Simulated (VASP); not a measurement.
Here is a VASP 6.6.1 calculation.

INCAR

```
SYSTEM = SiO
PREC     = Accurate       ! precision mode
ENCUT    = 600            ! plane-wave cutoff, eV
EDIFF    = 1E-7           ! SCF threshold, eV
ISMEAR   = 0              ! smearing method
SIGMA    = 0.1            ! smearing width, eV
LREAL    = .FALSE.        ! projectors in reciprocal space
LASPH    = .TRUE.         ! aspherical terms in the spheres
NELM     = 120            ! most SCF steps
ALGO     = Normal         ! electronic algorithm
ISIF     = 3              ! what is computed and relaxed
LWAVE    = .FALSE.        ! write WAVECAR
LCHARG   = .FALSE.        ! write CHGCAR
GGA      = PS             ! functional
IBRION   = 2              ! ionic algorithm
NSW      = 100            ! ionic steps
EDIFFG   = -0.05          ! ionic threshold
GGA_COMPAT= .FALSE.      
NELMIN   = 4
```

KPOINTS

```
Automatic mesh
0
G
  9 9 8
  0 0 0
```

The input POSCAR:

```
SiO
1.0
    2.5052679533      0.0000000000      0.0000000000
   -1.2526339766      2.1696256908      0.0000000000
    0.0000000000      0.0000000000      2.6761166372
Si O
1 1
Direct
    0.6666666667      0.3333333333      0.0000000000
    0.0000000000      0.0000000000      0.5000000000
```

Potentials or basis: VASP PAW PBE potentials, release 64 (Si, O).

Command:

```bash
$ cat potpaw_PBE.64/Si/POTCAR potpaw_PBE.64/O/POTCAR > POTCAR
$ mpirun -np 1 vasp_std > vasp.out
```

(1) What does it give for the band gap on the k mesh?

(2) Estimate the space group after relaxing (to 0.1 Å).

(3) Predict the relaxed cell.

Results:

(1) zero (bands 5 and 6 overlap by 3.77 eV).

(2) P-6m2 (No. 187).

(3) a = 2.670 Å, b = 2.670 Å, c = 3.089 Å, α = 90.00°, β = 90.00°, γ = 120.00°.

Timing: the PBEsol cell relaxation behind this (2 atoms in its input) needed 32 s of wall time on one MPI rank of Intel Xeon 8259CL. The host was shared with other jobs, which can slow a run.
